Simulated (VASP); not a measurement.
Here is a VASP 6.6.1 calculation.

Contents of INCAR:

```
SYSTEM = SnS2
  PREC = Accurate
  ENCUT = 400
  EDIFF = 1E-6
  ISMEAR = 0
  SIGMA = 0.04
  LREAL = .FALSE.
  LASPH = .TRUE.
  NELM = 120
  ALGO = Normal
  ISIF = 2
  LWAVE = .FALSE.
  LCHARG = .FALSE.
  LDIPOL = .TRUE.
  IDIPOL = 3
  DIPOL = 0.5 0.5 0.634
  GGA = PS
  IVDW = 13
  NBANDS = 49
  GGA_COMPAT = .FALSE.
  NELMDL = -8
```

KPOINTS

```
Automatic mesh
0
G
  6 6 1
  0 0 0
```

File POSCAR:

```
SnS2
1.0
    6.3898041015      0.0000000000      0.0000000000
   -3.1949020508      5.5337326771      0.0000000000
    0.0000000000      0.0000000000     24.5200000000
S Sn
6 3
Direct
    0.6666670000      0.6666670000      0.5741117979
    0.3362858081      0.9961257158      0.5740845022
    1.0068377692      0.3361998844      0.5740769360
    0.3370569241      0.3308996910      0.6928883038
    1.0007175147      0.6658597799      0.6928704553
    0.6720169500      1.0022384967      0.6928883224
    0.3365921319      0.6663277821      0.6344900202
    0.0032763816     -0.0002990409      0.6332487748
    0.6699182494      0.3329681544      0.6330534536
```

Potentials or basis: VASP PAW PBE potentials, release 64 (S, Sn_d).

Launch:

```bash
$ cat potpaw_PBE.64/S/POTCAR potpaw_PBE.64/Sn_d/POTCAR > POTCAR
$ mpirun -np 1 vasp_std > vasp.out
```

Question: What does it give for the dispersion energy per atom?

Answer: -0.130 eV.

Question: Predict the band gap on the k mesh.

Answer: 1.57 eV.

Question: What does it give for the largest force?

Answer: 0.090 eV/Å.

Forces in eV/Å, atoms in the order of the input:
```
S    0.085 -0.003  0.027
S   -0.040  0.073  0.031
S   -0.046 -0.070  0.032
S   -0.021  0.017  0.019
S    0.025  0.010  0.021
S   -0.004 -0.027  0.019
Sn   0.000  0.000 -0.028
Sn   0.000  0.000 -0.058
Sn   0.000  0.000 -0.063
```

Caveat: the PAW data sets were made with another functional, which shifts forces and pressure a little; spin-orbit coupling is left out, which moves the levels of the heavy elements.

The PBEsol+D4 single point behind this (9 atoms in its input) took 31 min on one MPI rank of Intel Xeon 8259CL. The host was shared with other jobs.
